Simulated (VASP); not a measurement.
Si: relaxation of cell and atoms with LDA

Crystal: Si.

```
Si
1.0
     0.00000    2.71850    2.71850
     2.71850    0.00000    2.71850
     2.71850    2.71850    0.00000
Si
2
Cartesian
  2.7185 2.7185 2.7185
  4.0777 4.0777 4.0777
```

| Property | Result |
| --- | --- |
| Program | VASP 6.6.1 |
| Task | relaxation of cell and atoms |
| Functional | LDA |
| Potentials or basis | VASP PAW LDA potentials, release 64 (Si) |
| Cutoff | 500 eV |
| k mesh | 10 × 10 × 10 |
| Occupations | gaussian, width 0.02 eV |
| Spin | no spin polarisation |
| Dipole correction | no |
| Further INCAR settings | ALGO = Normal; EDIFF = 1e-07; IBRION = 2; EDIFFG = -0.002; NSW = 100; ISIF = 3 |

```
Relaxed volume                        : 19.71 Å³/atom
Relaxed cell                          : a = 3.820 Å, b = 3.820 Å, c = 3.820 Å, α = 60.00°, β = 60.00°, γ = 60.00°
Space group after relaxing (to 0.1 Å) : Fd-3m (No. 227)
Energy gained by relaxing             : 2.1 meV/atom
Ionic steps                           : 3
Pressure after relaxing               : 0.0 GPa
Band gap on the k mesh                : 0.45 eV (least direct gap 2.53 eV)
```

The path:
```
step  energy change (eV)  largest force (eV/Å)  pressure (GPa)  volume (Å³)
   1              0.0000                0.0000           -1.76        40.18
   2             -0.0021                0.0000            1.31        38.91
   3             -0.0042                0.0000            0.00        39.43
```

Final structure:
```
CELL_PARAMETERS angstrom
0.00000 2.70142 2.70142
2.70142 0.00000 2.70142
2.70142 2.70142 0.00000
ATOMIC_POSITIONS crystal
Si 0.50000 0.50000 0.50000
Si 0.75000 0.75000 0.75000
```

Levels at points of the mesh, in eV from the valence-band top:
| k point | band 1 | band 2 | band 3 | band 4 | band 5 | band 6 | band 7 | band 8 |
| --- | --- | --- | --- | --- | --- | --- | --- | --- |
| (0.00, 0.00, 0.00) | -12.06 | 0.00 | 0.00 | 0.00 | 2.53 | 2.53 | 2.53 | 3.39 |
| (0.50, 0.00, 0.00) | -9.69 | -7.06 | -1.21 | -1.21 | 1.48 | 3.29 | 3.29 | 7.54 |
| (0.50, 0.50, 0.00) | -7.86 | -7.86 | -2.89 | -2.89 | 0.57 | 0.57 | 10.11 | 10.11 |

Run time: 22 s on 1 thread of Intel Xeon 8481C, with other jobs on the host, peak memory 0.13 GiB.

A k mesh can miss the band edges. A hybrid or GW would open this gap; LDA tends to underestimate it.
